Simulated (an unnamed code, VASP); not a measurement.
## SnBi4Te: VASP beside the unnamed code

The input INCAR:

```
ALGO = Normal
EDIFF = 1E-6
ENCUT = 500
GGA = PE
GGA_COMPAT = F
ISIF = 2
ISMEAR = 0
LASPH = T
LCHARG = F
LREAL = F
LWAVE = F
NBANDS = 92
NELM = 120
PREC = Accurate
SIGMA = 0.2
```

File KPOINTS:

```
k-points
0
Gamma
  6 6 1
```

The input POSCAR:

```
SnBi4Te
1.0
    4.6098776472      0.0000000000      0.0000000000
    0.0000000000      4.6098776472      0.0000000000
    0.0000000000      0.0000000000     19.3556049512
Sn Bi Te
2 8 2
Direct
    0.0000000000      0.0000000000      0.0000000000
    0.0000000000      0.0000000000      0.5000000000
    0.5000000000      0.5000000000      0.3346642278
    0.5000000000      0.5000000000      0.8346642278
    0.5000000000      0.5000000000      0.1653357722
    0.5000000000      0.5000000000      0.6653357722
    0.0000000000      0.0000000000      0.3365897708
    0.0000000000      0.0000000000      0.8365897708
    0.0000000000      0.0000000000      0.1634102292
    0.0000000000      0.0000000000      0.6634102292
    0.5000000000      0.5000000000      0.0000000000
    0.5000000000      0.5000000000      0.5000000000
```

Input for the unnamed code:

```yaml
crystal:
  lattice:
    - [4.6098776472, 0.0, 0.0]
    - [0.0, 4.6098776472, 0.0]
    - [0.0, 0.0, 19.3556049512]
  atoms:
    - { symbol: Sn, position: [0.0, 0.0, 0.0] }
    - { symbol: Sn, position: [0.0, 0.0, 0.5] }
    - { symbol: Bi, position: [0.5, 0.5, 0.3346642278] }
    - { symbol: Bi, position: [0.5, 0.5, 0.8346642278] }
    - { symbol: Bi, position: [0.5, 0.5, 0.1653357722] }
    - { symbol: Bi, position: [0.5, 0.5, 0.6653357722] }
    - { symbol: Bi, position: [0.0, 0.0, 0.3365897708] }
    - { symbol: Bi, position: [0.0, 0.0, 0.8365897708] }
    - { symbol: Bi, position: [0.0, 0.0, 0.1634102292] }
    - { symbol: Bi, position: [0.0, 0.0, 0.6634102292] }
    - { symbol: Te, position: [0.5, 0.5, 0.0] }
    - { symbol: Te, position: [0.5, 0.5, 0.5] }
basis:
  ecutwfc: 420
kpoints:
  mp_grid: { grid: [6, 6, 1] }
hamiltonian:
  xc: pbe
scf:
  occupations: { method: gaussian, width: 0.2 }
  lower_state_search: "off"
output:
  forces: true
  stress: true
  eigenvalues: true
```

Alike in both runs: task single point; functional PBE; k mesh 6 × 6 × 1; occupations gaussian, width 0.2 eV; no spin polarisation.

|  | VASP | unnamed code |
| --- | --- | --- |
| version | VASP 6.6.1 | unnamed code |
| potentials or method | VASP PAW PBE potentials, release 64 (Sn_d, Bi_d, Te) | scalar-relativistic, plane waves, PAW |
| plane-wave cutoff (eV) | 500 | 420 |
| valence electrons in the cell | 160 | 180 |

```csv
,VASP,unnamed code,unnamed code less VASP
gap on the k mesh at the Fermi level (eV),none,none,-
pressure (GPa),0.2,0.2,+0.05
"traceless stress, the component that is largest in VASP (GPa)",-1.28,-1.28,+0.002
rms of the force components (eV/Å),0.036,0.036,-0.0001
```

Atom by atom the forces differ by 0.000 eV/Å (rms over components). A gap of «none» marks a metal or a gap that the smearing closes. The functional is the same, so the differences come from potentials, cutoffs and numerics. VASP's potentials hold 160 valence electrons a cell and the unnamed code's 180, so a difference there can come from the potentials and not from the codes.

Spin-orbit coupling is off throughout.

Cost of the runs:

- unnamed code: 29 s of wall time on 1 thread of an Intel Xeon Platinum 8259CL (Skylake/Cascade Lake), started by `dft run input.yaml --threads 1 --pin off --max-ram 2560MiB --backend cpu --events-out ev --progress --plain --runs-dir out`.

Each time is that of a single run on a host shared with other jobs, which can slow it. A time includes anything else that the run computed. The unnamed code was a development build.
